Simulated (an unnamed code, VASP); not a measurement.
## SiC in VASP and in the unnamed code

Contents of INCAR:

```
SYSTEM = SiC
  PREC = Accurate
  ENCUT = 520
  EDIFF = 1E-6
  ISMEAR = 0
  SIGMA = 0.05
  LREAL = .FALSE.
  LASPH = .TRUE.
  NELM = 60
  ALGO = Normal
  ISIF = 2
  LWAVE = .FALSE.
  LCHARG = .FALSE.
  GGA = CA
  IBRION = 2
  NSW = 50
  EDIFFG = -0.01
```

Contents of KPOINTS:

```
regular mesh
0
G
  12 12 6
  0 0 0
```

File POSCAR:

```
SiC
1.0
    3.0123758657      0.0000000000      0.0000000000
   -1.5061879329      2.6087940254      0.0000000000
    0.0000000000      0.0000000000      4.7499142650
Si C
2 2
Direct
    0.3333333333      0.6666666667      0.0046041256
    0.6666666667      0.3333333333      0.5046041256
    0.3333333333      0.6666666667      0.3803958744
    0.6666666667      0.3333333333      0.8803958744
```

Input for the unnamed code:

```yaml
crystal:
  lattice:
    - [3.0123758657, 0.0, 0.0]
    - [-1.5061879329, 2.6087940254, 0.0]
    - [0.0, 0.0, 4.749914265]
  atoms:
    - { symbol: Si, position: [0.3333333333, 0.6666666667, 0.0046041256] }
    - { symbol: Si, position: [0.6666666667, 0.3333333333, 0.5046041256] }
    - { symbol: C, position: [0.3333333333, 0.6666666667, 0.3803958744] }
    - { symbol: C, position: [0.6666666667, 0.3333333333, 0.8803958744] }
basis:
  ecutwfc: 520.0
kpoints:
  mp_grid: { grid: [12, 12, 6] }
hamiltonian:
  xc: lda
  pseudopotentials: { kind: paw, paw: { folder: soft_1 } }
scf:
  occupations: { method: gaussian, width: 0.05 }
output:
  forces: true
  stress: true
  eigenvalues: true
  write_density: true
  write_potential: true
  elf: true
  volumetric_format: npy
relax:
  adjacent_minimum: "off"
  f_tol: 0.01
  max_steps: 30
```

Alike in both runs: task relaxation of the atoms; functional LDA; k mesh 12 × 12 × 6; occupations gaussian, width 0.05 eV; no spin polarisation.

|  | VASP | unnamed code |
| --- | --- | --- |
| version | VASP 6.6.1 | unnamed code |
| potentials or method | VASP PAW LDA potentials, release 64 (Si, C) | scalar-relativistic, plane waves, PAW |
| plane-wave cutoff (eV) | 520 | 520 |
| valence electrons in the cell | 16 | 16 |

VASP gave:

* gap on the k mesh at the Fermi level, each at its own relaxed structure (eV): 1.97

Task: Which values does the unnamed code return?

Result: gap on the k mesh at the Fermi level, each at its own relaxed structure (eV): 1.98.

The unnamed code warns that its potentials were made for another functional, while VASP's fit it. LDA's correlation is that of Perdew and Zunger in VASP and of Perdew and Wang (1992) in the unnamed code. The unnamed code's warnings: stress scf threshold loose.

Run times:

- unnamed code: 38 s of wall time on 1 thread of an Arm Neoverse N1, started by `dft run input.yaml --threads 1 --pin off --max-ram 2048MiB --backend cpu --events-out ev --progress --plain --runs-dir out`.

Each time is that of a single run on a shared host, so it is rough. The unnamed code's time covers its whole relaxation, of 4 steps. The unnamed code was a development build.
